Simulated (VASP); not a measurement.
# Y (P6_3/mmc) in VASP: a series of runs

Y is run at these levels: PBEsol; tasks: single point.

Program: VASP 6.6.1. These are calculated values, not measurements. Logs are shortened: lines on timing, memory, paths and dates and some standing lists are left out, and cuts for length are marked.

### 1 The cell of the first run

Symmetry: P6_3/mmc, No. 194, hexagonal system. The conventional cell has a = 3.593 Å, b = 3.593 Å, c = 5.937 Å, α = 90.00°, β = 90.00°, γ = 120.00°. Y (site symmetry -6m2) has 12 Y at 3.59 to 3.62 Å within 4.7 Å.

### 2 Single point, PBEsol

Contents of INCAR:

```
SYSTEM = Y
  PREC = Accurate
  ENCUT = 520
  EDIFF = 1E-6
  ISMEAR = 0
  SIGMA = 0.15
  LREAL = .FALSE.
  LASPH = .TRUE.
  NELM = 60
  ALGO = Fast
  ISIF = 2
  LWAVE = .FALSE.
  LCHARG = .FALSE.
  GGA = PS
  NBANDS = 18
```

Contents of KPOINTS:

```
regular mesh
0
G
  18 18 10
  0 0 0
```

Contents of POSCAR:

```
Y
1.0
    3.5925937875      0.0000000000      0.0000000000
   -1.7962968937      3.1112774854      0.0000000000
    0.0000000000      0.0000000000      5.9374179763
Y
2
Direct
    0.3333333333      0.6666666667      0.2500000000
    0.6666666667      0.3333333333      0.7500000000
```

Potentials or basis: VASP PAW PBE potentials, release 64 (Y_sv).

Launch:

```sh
$ cat potpaw_PBE.64/Y_sv/POTCAR > POTCAR
$ mpirun -np 1 vasp_std > vasp.out
```

OUTCAR:

```text
SYSTEM = Y
   PREC = Accurate
   ENCUT = 520
   EDIFF = 1E-6
   ISMEAR = 0
   LREAL = .FALSE.
   LASPH = .TRUE.
   NELM = 60
   ISIF = 2
   GGA = PS

 ion  position               nearest neighbor table
   1  0.333  0.667  0.250-   2 3.62   2 3.62   2 3.62   2 3.62   2 3.62   2 3.62
   2  0.667  0.333  0.750-   1 3.62   1 3.62   1 3.62   1 3.62   1 3.62   1 3.62

  LATTYP: Found a hexagonal cell.
 ALAT       =     3.5925937875
 C/A-ratio  =     1.6526828045

  Lattice vectors:

 A1 = (   3.5925937875,   0.0000000000,   0.0000000000)
 A2 = (  -1.7962968937,   3.1112774854,   0.0000000000)
 A3 = (   0.0000000000,   0.0000000000,   5.9374179763)

Analysis of symmetry for initial positions (statically):
=====================================================================
 Subroutine PRICEL returns:
 Original cell was already a primitive cell.

 Routine SETGRP: Setting up the symmetry group for a
 hexagonal supercell.

 Subroutine GETGRP returns: Found 24 space group operations
 (whereof 12 operations were pure point group operations)
 out of a pool of 24 trial point group operations.

The static configuration has the point symmetry D_3d.
 The point group associated with its full space group is D_6h.

Analysis of symmetry for dynamics (positions and initial velocities):
=====================================================================
 Subroutine PRICEL returns:
 Original cell was already a primitive cell.

 Routine SETGRP: Setting up the symmetry group for a
 hexagonal supercell.

 Subroutine GETGRP returns: Found 24 space group operations
 (whereof 12 operations were pure point group operations)
 out of a pool of 24 trial point group operations.

The dynamic configuration has the point symmetry D_3d.
 The point group associated with its full space group is D_6h.

 Subroutine INISYM returns: Found 24 space group operations
 (whereof 12 operations are pure point group operations),
 and found     1 'primitive' translations

----------------------------------------------------------------------------------------

                                     Primitive cell

  volume of cell :      66.3658

  direct lattice vectors                    reciprocal lattice vectors
     3.592593787  0.000000000  0.000000000     0.278350423  0.160705692  0.000000000
    -1.796296894  3.111277485  0.000000000     0.000000000  0.321411383  0.000000000
     0.000000000  0.000000000  5.937417976     0.000000000  0.000000000  0.168423379

  length of vectors
     3.592593787  3.592593787  5.937417976     0.321411383  0.321411383  0.168423379

  position of ions in fractional coordinates (direct lattice)
     0.333333333  0.666666667  0.250000000
     0.666666667  0.333333333  0.750000000

  ion indices of the primitive-cell ions
   primitive index   ion index
                 1           1
                 2           2

----------------------------------------------------------------------------------------

 KPOINTS: regular mesh

Automatic generation of k-mesh.
 Grid dimensions read from file:
 generate k-points for:   18   18   10

 Generating k-lattice:

  Cartesian coordinates                     Fractional coordinates (reciprocal lattice)
     0.015463912  0.008928094  0.000000000     0.055555556  0.000000000  0.000000000
     0.000000000  0.017856188  0.000000000     0.000000000  0.055555556  0.000000000
     0.000000000  0.000000000  0.016842338     0.000000000  0.000000000  0.100000000

  Length of vectors
     0.017856188  0.017856188  0.016842338

  Shift w.r.t. Gamma in fractional coordinates (k-lattice)
     0.000000000  0.000000000  0.000000000

 Subroutine IBZKPT returns following result:
 ===========================================

 Found    222 irreducible k-points:

 Following reciprocal coordinates:
            Coordinates               Weight
  0.000000  0.000000  0.000000      1.000000
  0.055556 -0.000000  0.000000      6.000000
  0.111111 -0.000000  0.000000      6.000000
  0.166667  0.000000  0.000000      6.000000
  0.222222  0.000000  0.000000      6.000000
  0.277778 -0.000000  0.000000      6.000000
[... 16 lines left out ...]
  0.333333  0.111111  0.000000     12.000000
  0.388889  0.111111  0.000000     12.000000
 [... further k-points ...]
   k-points           NKPTS =    222   k-points in BZ     NKDIM =    222   number of bands    NBANDS=     18
   number of dos      NEDOS =    301   number of ions     NIONS =      2
   total plane-waves  NPLWV =  37632
   dimension x,y,z NGX =    28 NGY =   28 NGZ =   48
   dimension x,y,z NGXF=    56 NGYF=   56 NGZF=   96
   ions per type =               2
   NGX,Y,Z   is equivalent  to a cutoff of  12.96, 12.96, 13.44 a.u.
   NGXF,Y,Z  is equivalent  to a cutoff of  25.91, 25.91, 26.88 a.u.
 SYSTEM =  Y
   PREC   = accura    normal or accurate (medium, high low for compatibility)
   ISTART =      0    job   : 0-new  1-cont  2-samecut
   ICHARG =      2    charge: 1-file 2-atom 10-const
   ISPIN  =      1    spin polarized calculation?
   LNONCOLLINEAR =      F non collinear calculations
   LSORBIT =      F    spin-orbit coupling
   LASPH  =      T    aspherical Exc in radial PAW
   ENCUT  =  520.0 eV  38.22 Ry    6.18 a.u.   6.68  6.68 11.04*2*pi/ulx,y,z
   NELM   =     60;   NELMIN=  2; NELMDL= -5     # of ELM steps
   EDIFF  = 0.1E-05   stopping-criterion for ELM
   LREAL  =      F    real-space projection
   EDIFFG = 0.1E-04   stopping-criterion for IOM
   NSW    =      0    number of steps for IOM
   IBRION =     -1    ionic relax: 0-MD 1-quasi-New 2-CG
   NFREE  =      0    steps in history (QN), initial steepest desc. (CG)
   ISIF   =      2    stress and relaxation
   ISYM   =      2    0-nonsym 1-usesym 2-fastsym
   POTIM  = 0.5000    time-step for ionic-motion
   TEBEG  =    0.0;   TEEND  =   0.0 temperature during run
   PSTRESS=    0.0 pullay stress
   NELECT =      22.0000    total number of electrons
   NUPDOWN=      -1.0000    fix difference up-down
   EMIN   =  10.00;   EMAX   =-10.00  energy-range for DOS
   EFERMI =   0.00;   METHOD = LEGACY
   ISMEAR =     0;   SIGMA  =   0.15  broadening in eV -4-tet -1-fermi 0-gaus
   EFERMI_NEDOS =   21; number of points for ismear=-14 and -15
   IALGO  =     68    algorithm
   IMIX   =      4    mixing-type and parameters
     AMIX     =   0.40;   BMIX     =  1.00
     AMIX_MAG =   1.60;   BMIX_MAG =  1.00
  volume/ion in A,a.u.               =      33.18       223.93
  Fermi-wavevector in a.u.,A,eV,Ry     =   1.133011  2.141081 17.465997  1.283715
  Thomas-Fermi vector in A             =   2.269713
   LORBIT       =      0    0 simple, 1 ext, 2 COOP (PROOUT), +10 PAW based schemes
   GGA     = PS    functional components
   LHFCALC =     F    Hartree Fock is set to
   AEXX    =    0.0000 exact exchange contribution
   IVDW    =     0    specifies the selected vdW correction
   LEPSILON=     F    determine dielectric tensor
   LRPA    =     F    only Hartree local field effects (RPA)
 non-spin polarized calculation
 RMM-DIIS sequential band-by-band and
 Gauss-broadening in eV      SIGMA  =   0.15
  energy-cutoff  :      520.00
  volume of cell :       66.37
 maximum number of plane-waves:      1818
 NGX is ok and might be reduce to    28

 number of electron      21.9999999 magnetization

 Free energy of the ion-electron system (eV)
  ---------------------------------------------------
  ext. energy  EPLUGINS =         0.00000000
  ---------------------------------------------------
  free energy    TOTEN  =       -13.60330077 eV

  energy without entropy =      -13.55271195  energy(sigma->0) =      -13.57800636

 E-fermi :   2.8521     XC(G=0):  -9.4938

 val. band max:        2.8506172067   @ k =   0.4444   0.0556   0.5000
 cond. band min:       2.8528369153   @ k =   0.1667   0.0556   0.3000
 fundamental gap:      0.0022197086
 Fermi energy:         2.8520924098

 k-point     1 :       0.0000    0.0000    0.0000
  band No.  band energies     occupation
      1     -39.7803      2.00000
      2     -39.7230      2.00000
      3     -20.0318      2.00000
      4     -19.5703      2.00000
      5     -19.5703      2.00000
      6     -19.5119      2.00000
[... 10 lines left out ...]
     17       5.8793      0.00000
     18       5.8793      0.00000

 k-point     2 :       0.0556   -0.0000    0.0000
  band No.  band energies     occupation
      1     -39.7786      2.00000
      2     -39.7221      2.00000
      3     -20.0265      2.00000
      4     -19.5833      2.00000
      5     -19.5743      2.00000
      6     -19.5177      2.00000
[... 10 lines left out ...]
     17       5.7673      0.00000
     18       5.8123      0.00000

 k-point     3 :       0.1111   -0.0000    0.0000
  band No.  band energies     occupation
      1     -39.7738      2.00000
      2     -39.7196      2.00000
      3     -20.0109      2.00000
      4     -19.6209      2.00000
      5     -19.5857      2.00000
      6     -19.5564      2.00000
[... 10 lines left out ...]
     17       5.5022      0.00000
     18       5.6402      0.00000

 k-point     4 :       0.1667    0.0000    0.0000
  band No.  band energies     occupation
      1     -39.7664      2.00000
      2     -39.7159      2.00000
      3     -19.9861      2.00000
      4     -19.6785      2.00000
      5     -19.6144      2.00000
      6     -19.6028      2.00000
[... 375 lines left out ...]
      4     -19.8647      2.00000
      5     -19.8303      2.00000
      6     -19.6797      2.00000
[... 10 lines left out ...]
     17       6.9260      0.00000
     18       7.4641      0.00000

 k-point    23 :       0.3333    0.1111    0.0000
  band No.  band energies     occupation
      1     -39.7252      2.00000
      2     -39.7008      2.00000
      3     -19.9399      2.00000
      4     -19.8700      2.00000
      5     -19.8269      2.00000
      6     -19.7026      2.00000
[... 10 lines left out ...]
     17       7.4071      0.00000
     18       7.9076      0.00000

 k-point    24 :       0.3889    0.1111    0.0000
  band No.  band energies     occupation
      1     -39.7190      2.00000
      2     -39.7001      2.00000
      3     -19.9738      2.00000
      4     -19.8958      2.00000
      5     -19.7966      2.00000
      6     -19.7173      2.00000
[... 10 lines left out ...]
     17       7.7495      0.00000
     18       7.8992      0.00000

 [... further k-points ...]

------------------------ aborting loop because EDIFF is reached ----------------------------------------

  FORCE on cell =-STRESS in cart. coord.  units (eV):
  Direction    XX          YY          ZZ          XY          YZ          ZX
  --------------------------------------------------------------------------------------
  -------------------------------------------------------------------------------------
  Total       -0.5357076     -0.5357076     -1.8283701     -0.0000000      0.0000000      0.0000000
  in kB      -12.9328395    -12.9328395    -44.1397842     -0.0000000      0.0000000      0.0000000
  external PRESSURE =     -23.3351544 kB  Pullay stress =       0.0000000 kB

 VOLUME and BASIS-vectors are now :
 -----------------------------------------------------------------------------
  energy-cutoff  :      520.00
  volume of cell :       66.37
      direct lattice vectors                 reciprocal lattice vectors
     3.592593787  0.000000000  0.000000000     0.278350423  0.160705692  0.000000000
    -1.796296894  3.111277485  0.000000000     0.000000000  0.321411383  0.000000000
     0.000000000  0.000000000  5.937417976     0.000000000  0.000000000  0.168423379

 POSITION                                       TOTAL-FORCE (eV/Angst)
 -----------------------------------------------------------------------------------
     -0.00000      2.07418      1.48435        -0.000000      0.000000      0.000000
      1.79630      1.03709      4.45306         0.000000     -0.000000      0.000000
 -----------------------------------------------------------------------------------
    total drift:                               -0.000000      0.000000     -0.000000

  FREE ENERGIE OF THE ION-ELECTRON SYSTEM (eV)
  ---------------------------------------------------
  free  energy   TOTEN  =       -13.6033007658 eV

  energy  without entropy=      -13.5527119465  energy(sigma->0) =      -13.57800636
```

Wall time 9.9 min (1 thread of AMD EPYC 7R43 (Zen 3), shared host); peak memory 0.35 GiB.

What came out:

```yaml
Free_energy: -13.6033 eV
Pressure: -2.3 GPa
Band_gap_on_the_k_mesh: zero (bands 11 and 12 overlap by 1.10 eV)
```

Caveat: the PAW data sets were made with another functional, which shifts forces and pressure a little.

### 3 Single point, PBEsol

Contents of INCAR:

```
SYSTEM = Y
PREC = Accurate
ENCUT = 520
EDIFF = 1E-7
ISMEAR = 0
SIGMA = 0.15
LREAL = .False.
LASPH = .True.
NELM = 60
ALGO = Fast
ISIF = 2
LWAVE = .False.
LCHARG = .False.
GGA = PS
NBANDS = 18
```

Contents of KPOINTS:

```
Automatic mesh
0
Gamma
  18 18 10
  0 0 0
```

Contents of POSCAR:

```
Y
1.0
    3.9334583135      0.0000000000      0.0000000000
   -1.9667291567      3.4064748242      0.0000000000
    0.0000000000      0.0000000000      4.9529591750
Y
2
Direct
    0.3333333333      0.6666666667      0.2500000000
    0.6666666667      0.3333333333      0.7500000000
```

Potentials or basis: VASP PAW PBE potentials, release 64 (Y_sv).

Launch:

```sh
$ cat potpaw_PBE.64/Y_sv/POTCAR > POTCAR
$ mpirun -np 1 vasp_std > vasp.out
```

Wall time 10 min (1 thread of AMD EPYC 7R43 (Zen 3), shared host); peak memory 0.34 GiB.

It converged, with:

| Quantity | Value |
| --- | --- |
| Free energy | -13.3083 eV |
| Pressure | -1.9 GPa |
| Band gap on the k mesh | zero (bands 11 and 12 overlap by 2.04 eV) |

Stress tensor (GPa, compression positive):
```
-5.31  0.00  0.00
 0.00 -5.31  0.00
 0.00  0.00  4.82
```

Levels at points of the mesh, in eV from the Fermi level:
| k point | band 9 | band 10 | band 11 | band 12 | band 13 | band 14 |
| --- | --- | --- | --- | --- | --- | --- |
| (0.00, 0.00, 0.00) | -4.57 | -1.63 | 1.34 | 1.34 | 1.74 | 1.74 |
| (0.50, 0.00, 0.00) | -1.87 | -1.25 | -0.58 | -0.31 | 0.68 | 2.36 |
| (0.00, 0.00, 0.50) | -2.67 | -2.67 | 0.87 | 0.87 | 0.87 | 0.87 |
| (0.50, 0.00, 0.50) | -1.48 | -1.48 | 0.44 | 0.44 | 1.66 | 1.66 |

Caveat: the stress differs along the axes, from -5 to 5 GPa; the PAW data sets were made with another functional, which shifts forces and pressure a little.
